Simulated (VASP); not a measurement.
# GaP (Cm) in VASP: further runs

The runs below take GaP through single point, with PBE.

Everything below comes from runs of VASP 6.6.1. Logs are shortened: lines on timing, memory, paths and dates and some standing lists are left out, and cuts for length are marked.

## Step 1: The cell of the first run

The structure is monoclinic, space group Cm (No. 8). The conventional cell has a = 6.675 Å, b = 3.854 Å, c = 3.854 Å, α = 90.00°, β = 125.26°, γ = 90.00°. Within 3.1 Å of Ga (site symmetry m) lie 4 P at 2.33 to 2.39 Å. Within 3.1 Å of P (site symmetry m) lie 4 Ga at 2.33 to 2.39 Å.

## Step 2: Single point, PBE

File INCAR:

```
ALGO     = Normal         # electronic algorithm
EDIFF    = 1E-6           # SCF threshold, eV
ENCUT    = 520            # plane-wave cutoff, eV
GGA      = PE             # functional
ISIF     = 2              # what is computed and relaxed
ISMEAR   = 0              # smearing method
LASPH    = True           # aspherical terms in the spheres
LCHARG   = False          # write CHGCAR
LREAL    = False          # projectors in reciprocal space
LWAVE    = False          # write WAVECAR
NBANDS   = 16             # bands
NELM     = 80             # most SCF steps
PREC     = Accurate       # precision mode
SIGMA    = 0.01           # smearing width, eV
```

File KPOINTS:

```
k-points
0
Gamma
  6 6 6
```

File POSCAR:

```
GaP
1.0
    0.0000000000      2.7252500000      2.7252500000
    2.7252500000      0.0000000000      2.7252500000
    2.7252500000      2.7252500000      0.0000000000
Ga P
1 1
Direct
    0.0000000000      0.0000000000      0.0000000000
    0.2500000000      0.2600000000      0.2500000000
```

Potentials or basis: VASP PAW PBE potentials, release 64 (Ga_d, P).

Started as:

```console
> cat potpaw_PBE.64/Ga_d/POTCAR potpaw_PBE.64/P/POTCAR > POTCAR
> mpirun -np 1 vasp_std > vasp.out
```

OUTCAR:

```text
EDIFF = 1E-6
   ENCUT = 520
   GGA = PE
   ISIF = 2
   ISMEAR = 0
   LASPH = True
   LREAL = False
   NELM = 80
   PREC = Accurate

 ion  position               nearest neighbor table
   1  0.000  0.000  0.000-   2 2.33   2 2.36   2 2.36   2 2.39
   2  0.250  0.260  0.250-   1 2.33   1 2.36   1 2.36   1 2.39

  LATTYP: Found a face centered cubic cell.
 ALAT       =     5.4505000000

  Lattice vectors:

 A1 = (   0.0000000000,   2.7252500000,   2.7252500000)
 A2 = (   2.7252500000,   0.0000000000,   2.7252500000)
 A3 = (   2.7252500000,   2.7252500000,   0.0000000000)

Analysis of symmetry for initial positions (statically):
=====================================================================
 Subroutine PRICEL returns:
 Original cell was already a primitive cell.

 Routine SETGRP: Setting up the symmetry group for a
 face centered cubic supercell.

 Subroutine GETGRP returns: Found  2 space group operations
 (whereof  2 operations were pure point group operations)
 out of a pool of 48 trial point group operations.

The static configuration has the point symmetry C_1h.

Analysis of symmetry for dynamics (positions and initial velocities):
=====================================================================
 Subroutine PRICEL returns:
 Original cell was already a primitive cell.

 Routine SETGRP: Setting up the symmetry group for a
 face centered cubic supercell.

 Subroutine GETGRP returns: Found  2 space group operations
 (whereof  2 operations were pure point group operations)
 out of a pool of 48 trial point group operations.

The dynamic configuration has the point symmetry C_1h.

 Subroutine INISYM returns: Found  2 space group operations
 (whereof  2 operations are pure point group operations),
 and found     1 'primitive' translations

----------------------------------------------------------------------------------------

                                     Primitive cell

  volume of cell :      40.4808

  direct lattice vectors                    reciprocal lattice vectors
     0.000000000  2.725250000  2.725250000    -0.183469406  0.183469406  0.183469406
     2.725250000  0.000000000  2.725250000     0.183469406 -0.183469406  0.183469406
     2.725250000  2.725250000  0.000000000     0.183469406  0.183469406 -0.183469406

  length of vectors
     3.854085511  3.854085511  3.854085511     0.317778334  0.317778334  0.317778334

  position of ions in fractional coordinates (direct lattice)
     0.000000000  0.000000000  0.000000000
[... 73 lines left out ...]
   LNONCOLLINEAR =      F non collinear calculations
   LSORBIT =      F    spin-orbit coupling
   LASPH  =      T    aspherical Exc in radial PAW
   ENCUT  =  520.0 eV  38.22 Ry    6.18 a.u.   7.17  7.17  7.17*2*pi/ulx,y,z
   NELM   =     80;   NELMIN=  2; NELMDL= -5     # of ELM steps
   EDIFF  = 0.1E-05   stopping-criterion for ELM
   LREAL  =      F    real-space projection
   EDIFFG = 0.1E-04   stopping-criterion for IOM
   NSW    =      0    number of steps for IOM
   IBRION =     -1    ionic relax: 0-MD 1-quasi-New 2-CG
   NFREE  =      0    steps in history (QN), initial steepest desc. (CG)
   ISIF   =      2    stress and relaxation
   ISYM   =      2    0-nonsym 1-usesym 2-fastsym
   POTIM  = 0.5000    time-step for ionic-motion
   TEBEG  =    0.0;   TEEND  =   0.0 temperature during run
   PSTRESS=    0.0 pullay stress
   NELECT =      18.0000    total number of electrons
   NUPDOWN=      -1.0000    fix difference up-down
   EMIN   =  10.00;   EMAX   =-10.00  energy-range for DOS
   EFERMI =   0.00;   METHOD = LEGACY
   ISMEAR =     0;   SIGMA  =   0.01  broadening in eV -4-tet -1-fermi 0-gaus
   EFERMI_NEDOS =   21; number of points for ismear=-14 and -15
   IALGO  =     38    algorithm
   IMIX   =      4    mixing-type and parameters
     AMIX     =   0.40;   BMIX     =  1.00
     AMIX_MAG =   1.60;   BMIX_MAG =  1.00
  volume/ion in A,a.u.               =      20.24       136.59
  Fermi-wavevector in a.u.,A,eV,Ry     =   1.249538  2.361284 21.243377  1.561344
  Thomas-Fermi vector in A             =   2.383574
   LORBIT       =      0    0 simple, 1 ext, 2 COOP (PROOUT), +10 PAW based schemes
   GGA     = PE    functional components
   LHFCALC =     F    Hartree Fock is set to
   AEXX    =    0.0000 exact exchange contribution
   IVDW    =     0    specifies the selected vdW correction
   LEPSILON=     F    determine dielectric tensor
   LRPA    =     F    only Hartree local field effects (RPA)
 non-spin polarized calculation
 Gauss-broadening in eV      SIGMA  =   0.01
  energy-cutoff  :      520.00
  volume of cell :       40.48
 maximum number of plane-waves:      1113
 NGX is ok and might be reduce to    30
   NGX = 15   NGY = 15   NGZ = 15

 number of electron      17.9999989 magnetization

 Free energy of the ion-electron system (eV)
  ---------------------------------------------------
  ext. energy  EPLUGINS =         0.00000000
  ---------------------------------------------------
  free energy    TOTEN  =        -9.09491207 eV

  energy without entropy =       -9.09491207  energy(sigma->0) =       -9.09491207

 E-fermi :   4.8683     XC(G=0):  -9.8302

 val. band max:        4.7716187678   @ k =   0.0000   0.0000   0.0000
 cond. band min:       6.2677688263   @ k =   0.5000   0.5000   0.5000
 fundamental gap:      1.4961500585
 Fermi energy:         4.8683266353

 k-point     1 :       0.0000    0.0000    0.0000
  band No.  band energies     occupation
      1      -9.9084      2.00000
      2      -9.9021      2.00000
      3      -9.8982      2.00000
      4      -9.8029      2.00000
      5      -9.8028      2.00000
      6      -7.8341      2.00000
[... 433 lines left out ...]
      3      -9.8677      2.00000
      4      -9.8071      2.00000
      5      -9.7930      2.00000
      6      -5.6601      2.00000
[... 8 lines left out ...]
     15      16.4198      0.00000
     16      16.9355      0.00000

 [... further k-points ...]
[... 5 lines left out ...]
  --------------------------------------------------------------------------------------
  -------------------------------------------------------------------------------------
  Total        0.6283888      0.6367081      0.6283888     -0.2101384     -0.2101384      0.0169807
  in kB       24.8708109     25.2000796     24.8708109     -8.3170038     -8.3170042      0.6720724
  external PRESSURE =      24.9805671 kB  Pullay stress =       0.0000000 kB

 VOLUME and BASIS-vectors are now :
 -----------------------------------------------------------------------------
  energy-cutoff  :      520.00
  volume of cell :       40.48
      direct lattice vectors                 reciprocal lattice vectors
     0.000000000  2.725250000  2.725250000    -0.183469406  0.183469406  0.183469406
     2.725250000  0.000000000  2.725250000     0.183469406 -0.183469406  0.183469406
     2.725250000  2.725250000  0.000000000     0.183469406  0.183469406 -0.183469406

 POSITION                                       TOTAL-FORCE (eV/Angst)
 -----------------------------------------------------------------------------------
      0.00000      0.00000      0.00000         0.273694     -0.022745      0.273694
      1.38988      1.36262      1.38988        -0.273694      0.022745     -0.273694
 -----------------------------------------------------------------------------------
    total drift:                               -0.000044      0.000008     -0.000044

  FREE ENERGIE OF THE ION-ELECTRON SYSTEM (eV)
  ---------------------------------------------------
  free  energy   TOTEN  =        -9.0949120714 eV

  energy  without entropy=       -9.0949120714  energy(sigma->0) =       -9.09491207
```

stdout:

```text
POSCAR found type information on POSCAR GaP
 POSCAR found :  2 types and       2 ions
 scaLAPACK will be used
 LDA part: xc-table for (Slater+PW92), standard interpolation
 POSCAR, INCAR and KPOINTS ok, starting setup
 FFT: planning ... GRIDC
 FFT: planning ... GRID_SOFT
 FFT: planning ... GRID
 WAVECAR not read
 entering main loop
```

It took 35 s on 1 thread of Intel Xeon Platinum 8488C (Sapphire Rapids), shared host; peak memory 0.19 GiB.

What came out:

* Free energy: -9.0949 eV
* Pressure: 2.5 GPa
* Largest force: 0.388 eV/Å
* Band gap on the k mesh: 1.50 eV, indirect (least direct gap 1.71 eV)

Forces on the atoms (eV/Å):
```
Ga   0.274 -0.023  0.274
P   -0.274  0.023 -0.274
```

## Step 3: Single point, PBE

File INCAR:

```
PREC = Accurate
ENCUT = 520
EDIFF = 1E-6
ISMEAR = 0
SIGMA = 0.01
LREAL = F
LASPH = T
NELM = 60
ALGO = Normal
ISIF = 2
LWAVE = F
LCHARG = F
GGA = PE
NBANDS = 16
```

File KPOINTS:

```
Automatic mesh
0
Gamma
  6 6 6
```

POSCAR: that of step 2 with these lines changed.

```diff
@@ -9,2 +9,2 @@
     0.0000000000      0.0000000000      0.0000000000
-    0.2500000000      0.2600000000      0.2500000000
+    0.2500000000      0.2700000000      0.2500000000
```

Potentials or basis: VASP PAW PBE potentials, release 64 (Ga_d, P).

Started as:

```console
> cat potpaw_PBE.64/Ga_d/POTCAR potpaw_PBE.64/P/POTCAR > POTCAR
> mpirun -np 1 vasp_std > vasp.out
```

OUTCAR:

```text
PREC = Accurate
   ENCUT = 520
   EDIFF = 1E-6
   ISMEAR = 0
   LREAL = F
   LASPH = T
   NELM = 60
   ISIF = 2
   GGA = PE

 ion  position               nearest neighbor table
   1  0.000  0.000  0.000-   2 2.30   2 2.36   2 2.36   2 2.42
   2  0.250  0.270  0.250-   1 2.30   1 2.36   1 2.36   1 2.42

  LATTYP: Found a face centered cubic cell.
 ALAT       =     5.4505000000

  Lattice vectors:

 A1 = (   0.0000000000,   2.7252500000,   2.7252500000)
 A2 = (   2.7252500000,   0.0000000000,   2.7252500000)
 A3 = (   2.7252500000,   2.7252500000,   0.0000000000)

Analysis of symmetry for initial positions (statically):
=====================================================================
 Subroutine PRICEL returns:
 Original cell was already a primitive cell.

 Routine SETGRP: Setting up the symmetry group for a
 face centered cubic supercell.

 Subroutine GETGRP returns: Found  2 space group operations
 (whereof  2 operations were pure point group operations)
 out of a pool of 48 trial point group operations.

The static configuration has the point symmetry C_1h.

Analysis of symmetry for dynamics (positions and initial velocities):
=====================================================================
 Subroutine PRICEL returns:
 Original cell was already a primitive cell.

 Routine SETGRP: Setting up the symmetry group for a
 face centered cubic supercell.

 Subroutine GETGRP returns: Found  2 space group operations
 (whereof  2 operations were pure point group operations)
 out of a pool of 48 trial point group operations.

The dynamic configuration has the point symmetry C_1h.

 Subroutine INISYM returns: Found  2 space group operations
 (whereof  2 operations are pure point group operations),
 and found     1 'primitive' translations

[... 106 lines left out ...]
   NUPDOWN=      -1.0000    fix difference up-down
   EMIN   =  10.00;   EMAX   =-10.00  energy-range for DOS
   EFERMI =   0.00;   METHOD = LEGACY
   ISMEAR =     0;   SIGMA  =   0.01  broadening in eV -4-tet -1-fermi 0-gaus
   EFERMI_NEDOS =   21; number of points for ismear=-14 and -15
   IALGO  =     38    algorithm
   IMIX   =      4    mixing-type and parameters
     AMIX     =   0.40;   BMIX     =  1.00
     AMIX_MAG =   1.60;   BMIX_MAG =  1.00
  volume/ion in A,a.u.               =      20.24       136.59
  Fermi-wavevector in a.u.,A,eV,Ry     =   1.249538  2.361284 21.243377  1.561344
  Thomas-Fermi vector in A             =   2.383574
   LORBIT       =      0    0 simple, 1 ext, 2 COOP (PROOUT), +10 PAW based schemes
   GGA     = PE    functional components
   LHFCALC =     F    Hartree Fock is set to
   AEXX    =    0.0000 exact exchange contribution
   IVDW    =     0    specifies the selected vdW correction
   LEPSILON=     F    determine dielectric tensor
   LRPA    =     F    only Hartree local field effects (RPA)
 non-spin polarized calculation
 Gauss-broadening in eV      SIGMA  =   0.01
  energy-cutoff  :      520.00
  volume of cell :       40.48
 maximum number of plane-waves:      1113
 NGX is ok and might be reduce to    30
   NGX = 15   NGY = 15   NGZ = 15

 number of electron      17.9999989 magnetization

 Free energy of the ion-electron system (eV)
  ---------------------------------------------------
  ext. energy  EPLUGINS =         0.00000000
  ---------------------------------------------------
  free energy    TOTEN  =        -9.07251650 eV

  energy without entropy =       -9.07251650  energy(sigma->0) =       -9.07251650

 E-fermi :   4.9699     XC(G=0):  -9.8305

 val. band max:        4.8769617832   @ k =   0.0000   0.0000   0.0000
 cond. band min:       6.2073065568   @ k =   0.5000   0.5000   0.5000
 fundamental gap:      1.3303447736
 Fermi energy:         4.9698680660

 k-point     1 :       0.0000    0.0000    0.0000
  band No.  band energies     occupation
      1      -9.9266      2.00000
      2      -9.9109      2.00000
      3      -9.9048      2.00000
      4      -9.8126      2.00000
      5      -9.8123      2.00000
      6      -7.8337      2.00000
[... 433 lines left out ...]
      3      -9.8780      2.00000
      4      -9.8168      2.00000
      5      -9.8025      2.00000
      6      -5.6960      2.00000
[... 8 lines left out ...]
     15      16.4777      0.00000
     16      16.9221      0.00000

 [... further k-points ...]
[... 5 lines left out ...]
  --------------------------------------------------------------------------------------
  -------------------------------------------------------------------------------------
  Total        0.6592958      0.6928180      0.6592958     -0.4222224     -0.4222224      0.0677716
  in kB       26.0940730     27.4208380     26.0940730    -16.7110149    -16.7110134      2.6823120
  external PRESSURE =      26.5363280 kB  Pullay stress =       0.0000000 kB

 VOLUME and BASIS-vectors are now :
 -----------------------------------------------------------------------------
  energy-cutoff  :      520.00
  volume of cell :       40.48
      direct lattice vectors                 reciprocal lattice vectors
     0.000000000  2.725250000  2.725250000    -0.183469406  0.183469406  0.183469406
     2.725250000  0.000000000  2.725250000     0.183469406 -0.183469406  0.183469406
     2.725250000  2.725250000  0.000000000     0.183469406  0.183469406 -0.183469406

 POSITION                                       TOTAL-FORCE (eV/Angst)
 -----------------------------------------------------------------------------------
      0.00000      0.00000      0.00000         0.548318     -0.091109      0.548318
      1.41713      1.36262      1.41713        -0.548318      0.091109     -0.548318
 -----------------------------------------------------------------------------------
    total drift:                                0.000014      0.000010      0.000014

  FREE ENERGIE OF THE ION-ELECTRON SYSTEM (eV)
  ---------------------------------------------------
  free  energy   TOTEN  =        -9.0725165006 eV

  energy  without entropy=       -9.0725165006  energy(sigma->0) =       -9.07251650
```

OSZICAR:

```text
N       E                     dE             d eps       ncg     rms          rms(c)
DAV:   1     0.831779659670E+02    0.83178E+02   -0.90800E+03  2240   0.160E+03
DAV:   2    -0.282171755929E+01   -0.86000E+02   -0.82052E+02  2472   0.315E+02
DAV:   3    -0.924655554445E+01   -0.64248E+01   -0.64032E+01  2816   0.664E+01
DAV:   4    -0.934714006253E+01   -0.10058E+00   -0.10056E+00  2656   0.904E+00
DAV:   5    -0.934907128098E+01   -0.19312E-02   -0.19312E-02  2880   0.111E+00    0.427E+00
DAV:   6    -0.909952507851E+01    0.24955E+00   -0.38792E-01  3400   0.107E+01    0.283E+00
DAV:   7    -0.907162545113E+01    0.27900E-01   -0.98454E-02  2896   0.215E+00    0.112E+00
DAV:   8    -0.907194111319E+01   -0.31566E-03   -0.13391E-02  2544   0.137E+00    0.206E-01
DAV:   9    -0.907236861641E+01   -0.42750E-03   -0.12697E-03  2688   0.476E-01    0.758E-02
DAV:  10    -0.907244467222E+01   -0.76056E-04   -0.11461E-04  3280   0.123E-01    0.364E-02
DAV:  11    -0.907251683252E+01   -0.72160E-04   -0.97782E-05  2480   0.804E-02    0.528E-03
DAV:  12    -0.907251650056E+01    0.33196E-06   -0.27334E-06  2680   0.207E-02
   1 F= -.90725165E+01 E0= -.90725165E+01  d E =-.852132E-42
```

stdout:

```text
POSCAR found type information on POSCAR GaP
 POSCAR found :  2 types and       2 ions
 scaLAPACK will be used
 LDA part: xc-table for (Slater+PW92), standard interpolation
 POSCAR, INCAR and KPOINTS ok, starting setup
 FFT: planning ... GRIDC
 FFT: planning ... GRID_SOFT
 FFT: planning ... GRID
 WAVECAR not read
 entering main loop
```

It took 36 s on 1 thread of Intel Xeon Platinum 8488C (Sapphire Rapids), shared host; peak memory 0.19 GiB.

What came out:

| Property | Result |
| --- | --- |
| Free energy | -9.0725 eV |
| Pressure | 2.7 GPa |
| Largest force | 0.781 eV/Å |
| Band gap on the k mesh | 1.33 eV, indirect (least direct gap 1.61 eV) |

Forces in eV/Å, atoms in the order of the input:
```
Ga   0.548 -0.091  0.548
P   -0.548  0.091 -0.548
```

(Continued in part 2 of 2.)
